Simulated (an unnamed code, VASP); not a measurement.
**One calculation of PbS, two programs**

INCAR

```
PREC = Accurate ; ENCUT = 520
EDIFF = 1E-6 ; ISMEAR = 0
SIGMA = 0.01 ; LREAL = F
LASPH = T ; NELM = 150
ALGO = Normal ; ISIF = 2
LWAVE = F ; LCHARG = T
LNONCOLLINEAR = T ; MAGMOM = 0 0 0 0 0 0 0 0 0 0 0 0
LORBIT = 11 ; LSORBIT = T
GGA_COMPAT = F ; LORBMOM = T
GGA = PE ; LVHAR = T
NBANDS = 54
```

The input KPOINTS:

```
Automatic mesh
0
Gamma
  6 6 4
```

Contents of POSCAR:

```
PbS
1.0
    4.9970307003      0.0000000000      0.0000000000
   -2.4985153501      4.3275555300      0.0000000000
    0.0000000000      0.0000000000      5.9976965852
Pb S
2 2
Direct
    0.3333333333      0.6666666667     -0.0640827495
    0.6666666667      0.3333333333      0.4359172505
    0.3333333333      0.6666666667      0.4390827495
    0.6666666667      0.3333333333      0.9390827495
```

Input for the unnamed code:

```yaml
crystal:
  lattice:
    - [4.9970307003, 0.0, 0.0]
    - [-2.4985153501, 4.32755553, 0.0]
    - [0.0, 0.0, 5.9976965852]
  atoms:
    - { symbol: Pb, position: [0.3333333333, 0.6666666667, -0.0640827495] }
    - { symbol: Pb, position: [0.6666666667, 0.3333333333, 0.4359172505] }
    - { symbol: S, position: [0.3333333333, 0.6666666667, 0.4390827495] }
    - { symbol: S, position: [0.6666666667, 0.3333333333, 0.9390827495] }
kpoints:
  mp_grid: { grid: [6, 6, 4] }
  band_path:
    path:
      - [0.0, 0.0, 0.0]
      - [0.5, 0.0, 0.0]
      - [0.3333333333, 0.3333333333, 0.0]
      - [0.0, 0.0, 0.5]
      - [0.5, 0.0, 0.5]
      - [0.3333333333, 0.3333333333, 0.5]
    npoints: 1
hamiltonian:
  xc: pbe
scf:
  occupations: { method: fixed }
  n_extra_bands: 10
magnetization:
  noncollinear: true
  spin_orbit: true
output:
  forces: true
  stress: true
  eigenvalues: true
```

Alike in both runs: task single point; functional PBE; k mesh 6 × 6 × 4; non-collinear spin, spin-orbit coupling.

|  | VASP | unnamed code |
| --- | --- | --- |
| version | VASP 6.6.1 | unnamed code |
| potentials or method | VASP PAW PBE potentials, release 64 (Pb_d, S) | plane waves, PAW |
| plane-wave cutoff (eV) | 520 | 420 |
| occupations | gaussian, width 0.01 eV | fixed |
| valence electrons in the cell | 40 | 40 |

```tsv
	VASP	unnamed code	unnamed code less VASP
pressure (GPa)	0.6	0.6	0.00
traceless stress, the component that is largest in VASP (GPa)	0.15	0.18	+0.028
```

Time and hardware:

|  | unnamed code | VASP |
| --- | --- | --- |
| wall time | 40 s | not given |
| run on | 2 threads | 1 core |
| processor | Arm Neoverse N1 | Intel Xeon 8259CL |
| launch command | `dft run input.yaml --threads 2 --pin off --max-ram 2211MiB --backend cpu --events-out ev --progress --plain --runs-dir out` | `mpirun -np 1 vasp_ncl > vasp.out` |

Each time is that of a single run on a host shared with other jobs, which can slow it. A time includes anything else that the run computed. The unnamed code was a development build. These times show the scale of the cost.
